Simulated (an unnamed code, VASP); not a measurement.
Two plane-wave programs on SiO2

```xyz
6
Lattice="4.1854 0.0000 0.0000 0.0000 4.1854 0.0000 0.0000 0.0000 2.6687" Properties=species:S:1:pos:R:3 pbc="T T T"
Si    2.0927    2.0927    1.2844
Si    0.0000    0.0000   -0.0500
O     2.9042    2.9042    0.0000
O     0.8115    3.3739    1.3344
O     1.2812    1.2812    0.0000
O     3.3739    0.8115    1.3344
```

Change from the starting cell: all Si atoms moved +0.050 Å, as atom 1 towards its neighbour atom 1 (Si) at 2.669 Å.

Alike in both runs: task single point; functional r2SCAN; k mesh 6 × 6 × 8; occupations gaussian, width 0.05 eV; no spin polarisation.

|  | VASP | unnamed code |
| --- | --- | --- |
| version | VASP 6.6.1 | unnamed code |
| potentials or method | VASP PAW PBE potentials, release 64 (Si, O) | scalar-relativistic, plane waves, PAW |
| plane-wave cutoff (eV) | 520 | 500 |
| valence electrons in the cell | 32 | 32 |

```tsv
	VASP	unnamed code	unnamed code less VASP
gap on the k mesh at the Fermi level (eV)	6.49	6.49	+0.004
least direct gap on the mesh (eV)	6.49	6.49	+0.004
pressure (GPa)	1.1	0.7	-0.41
traceless stress, the component that is largest in VASP (GPa)	0.91	0.29	-0.611
rms of the force components (eV/Å)	0.496	0.484	-0.0119
```

VASP's potentials were made for PBE, not for r2SCAN. Atom by atom the forces differ by 0.016 eV/Å (rms over components). With one functional, cell and mesh, what is left measures potentials, basis and numerics.

Run times:

- unnamed code: 5.3 s of wall time on 1 thread of an Intel Xeon 6975P-C (Granite Rapids), started by `dft run input.yaml --threads 1 --pin off --max-ram 2560MiB --backend cpu --events-out ev --progress --plain --runs-dir out`.

Each time is that of a single run on a host shared with other jobs, which can slow it. A time includes anything else that the run computed. The unnamed code was a development build.
